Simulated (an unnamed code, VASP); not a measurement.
## One calculation of HPt16, two programs

Contents of INCAR:

```
SYSTEM = HPt16
PREC     = Accurate       ! precision mode
ENCUT    = 520            ! plane-wave cutoff, eV
EDIFF    = 1E-7           ! SCF threshold, eV
ISMEAR   = 0              ! smearing method
SIGMA    = 0.1            ! smearing width, eV
LREAL    = Auto         
LASPH    = .True.         ! aspherical terms in the spheres
NELM     = 100            ! most SCF steps
ALGO     = Normal         ! electronic algorithm
ISIF     = 2              ! what is computed and relaxed
LWAVE    = .False.        ! write WAVECAR
LCHARG   = .False.        ! write CHGCAR
GGA      = PE             ! functional
NBANDS   = 94             ! bands
LUSENCCL = .False.
```

File KPOINTS:

```
Automatic mesh
0
Gamma
  6 6 1
  0 0 0
```

File POSCAR:

```
HPt16
1.0
    5.5493740200      0.0000000000      0.0000000000
    2.7746870100      4.8058988800      0.0000000000
    0.0000000000      0.0000000000     19.7965673700
Pt H
16 1
Direct
    0.0000000000      0.0000000000      0.3283397510
    0.5000000000      0.0000000000      0.3283397510
    0.0000000000      0.5000000000      0.3283397510
    0.5000000000      0.5000000000      0.3283397510
    0.1666666667      0.1666666667      0.4427799170
    0.6666666667      0.1666666667      0.4427799170
    0.1666666667      0.6666666667      0.4427799170
    0.6666666667      0.6666666667      0.4427799170
    0.8333333333      0.3333333333      0.5572200830
    0.3333333333      0.3333333333      0.5572200830
    0.8333333333      0.8333333333      0.5572200830
    0.3333333333      0.8333333333      0.5572200830
    0.0000000000      0.0000000000      0.6716602490
    0.5000000000      0.0000000000      0.6716602490
    0.0000000000      0.5000000000      0.6716602490
    0.5000000000      0.5000000000      0.6716602490
    0.0000000000      0.0833333333      0.6943914626
```

Input for the unnamed code:

```yaml
crystal:
  lattice:
    - [5.54937402, 0.0, 0.0]
    - [2.77468701, 4.80589888, 0.0]
    - [0.0, 0.0, 19.79656737]
  atoms:
    - { symbol: Pt, position: [0.0, 0.0, 0.328339751] }
    - { symbol: Pt, position: [0.5, 0.0, 0.328339751] }
    - { symbol: Pt, position: [0.0, 0.5, 0.328339751] }
    - { symbol: Pt, position: [0.5, 0.5, 0.328339751] }
    - { symbol: Pt, position: [0.1666666667, 0.1666666667, 0.442779917] }
    - { symbol: Pt, position: [0.6666666667, 0.1666666667, 0.442779917] }
    - { symbol: Pt, position: [0.1666666667, 0.6666666667, 0.442779917] }
    - { symbol: Pt, position: [0.6666666667, 0.6666666667, 0.442779917] }
    - { symbol: Pt, position: [0.8333333333, 0.3333333333, 0.557220083] }
    - { symbol: Pt, position: [0.3333333333, 0.3333333333, 0.557220083] }
    - { symbol: Pt, position: [0.8333333333, 0.8333333333, 0.557220083] }
    - { symbol: Pt, position: [0.3333333333, 0.8333333333, 0.557220083] }
    - { symbol: Pt, position: [0.0, 0.0, 0.671660249] }
    - { symbol: Pt, position: [0.5, 0.0, 0.671660249] }
    - { symbol: Pt, position: [0.0, 0.5, 0.671660249] }
    - { symbol: Pt, position: [0.5, 0.5, 0.671660249] }
    - { symbol: H, position: [0.0, 0.0833333333, 0.6943914626] }
scf:
  occupations: { method: gaussian, width: 0.1 }
output:
  forces: true
  stress: false
hamiltonian:
  xc: pbe
kpoints:
  mp_grid: { grid: [6, 6, 1] }
```

Alike in both runs: task single point; functional PBE; k mesh 6 × 6 × 1; occupations gaussian, width 0.1 eV; no spin polarisation.

|  | VASP | unnamed code |
| --- | --- | --- |
| version | VASP 6.6.1 | unnamed code |
| potentials or method | VASP PAW PBE potentials, release 64 (Pt, H) | scalar-relativistic, plane waves, PAW |
| plane-wave cutoff (eV) | 520 | 420 |
| valence electrons in the cell | 161 | 289 |

|  | VASP | unnamed code | unnamed code less VASP |
| --- | --- | --- | --- |
| rms of the force components (eV/Å) | 49.653 | 66.975 | +17.3220 |

Atom by atom the forces differ by 17.323 eV/Å (rms over components). VASP's potentials hold 161 valence electrons a cell and the unnamed code's 289, so a difference there can come from the potentials and not from the codes.

Neither program's run includes spin-orbit coupling.

Run times:

- unnamed code: 147 s of wall time on 8 threads of an Intel Xeon Platinum 8259CL (Skylake/Cascade Lake), started by `dft run input.yaml --threads 8 --pin off --max-ram 24576MiB --backend cpu --events-out ev --progress --plain --runs-dir out`.

Each time is that of a single run on a host shared with other jobs, which can slow it. A time includes anything else that the run computed. The unnamed code was a development build.
